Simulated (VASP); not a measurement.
SnSeS, 3 atoms in the cell. The cell holds a slab with vacuum, 3 atoms: a = 3.377 Å, b = 3.377 Å, c = 32.000 Å, α = 90.00°, β = 90.00°, γ = 120.00°. 

```yaml
Program: VASP 6.6.1
Task: single point
Functional: PBE
Dispersion: D3(BJ)
Potentials_or_basis: VASP PAW PBE potentials, release 64 (Sn_d, S, Se)
Cutoff: 400 eV
k_mesh: 12 × 12 × 1
Occupations: gaussian, width 0.01 eV
Spin: no spin polarisation
Dipole_correction: yes
Further_INCAR_settings: ALGO = Normal; EDIFF = 1e-06; NBANDS = 20; NELMDL = -8
```

Potentials or basis: VASP PAW PBE potentials, release 64 (Sn_d, S, Se).

Command:

```sh
$ cat potpaw_PBE.64/Sn_d/POTCAR potpaw_PBE.64/S/POTCAR potpaw_PBE.64/Se/POTCAR > POTCAR
$ mpirun -np 1 vasp_std > vasp.out
```

Hardware: 1 thread of Intel Xeon 8481C, on a shared host.

Q: How long does it take, and how much memory?

A: Wall time 3.1 min on 1 thread of Intel Xeon 8481C, with other jobs on the host, peak memory 0.39 GiB. Counts: scf iterations 26, k points 19.
